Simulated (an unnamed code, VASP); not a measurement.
# GaAs: VASP and the unnamed code over several settings

```xyz
2
Lattice="0.0000 2.7691 2.7691 2.7691 0.0000 2.7691 2.7691 2.7691 0.0000" Properties=species:S:1:pos:R:3 pbc="T T T"
As    4.1537    4.1537    4.1537
Ga    0.0000    0.0000    0.0000
```

Single points on this cell with VASP 6.6.1 and the unnamed code. Each row is one pair of runs. Alike in all rows: smearing: fermi-dirac, width 0.05 eV; VASP's potentials, cutoff: VASP PAW PBE potentials, release 64 (As, Ga_d), 520 eV.

```tsv
level	spin	k mesh	unnamed code's potentials, cutoff	pressure (GPa), VASP	pressure (GPa), the unnamed code
HF	off	4 × 4 × 4	unnamed-code PAW, 420 eV	10.2	12.0
r2SCAN	non-collinear, zero start, SOC	8 × 8 × 8	unnamed-code PAW, 500 eV	6.0	5.8
PBEsol-based screened hybrid	off	4 × 4 × 4	unnamed-code PAW, 420 eV	4.4	4.6
```

Pressure (GPa): the two programs differ by at most 1.8.

VASP's potentials hold 18 valence electrons a cell and the unnamed code's 28, so a difference there can come from the potentials and not from the codes.

The k mesh is coarse in some rows, so the values compare programs but aren't converged.

The unnamed code was a development build.
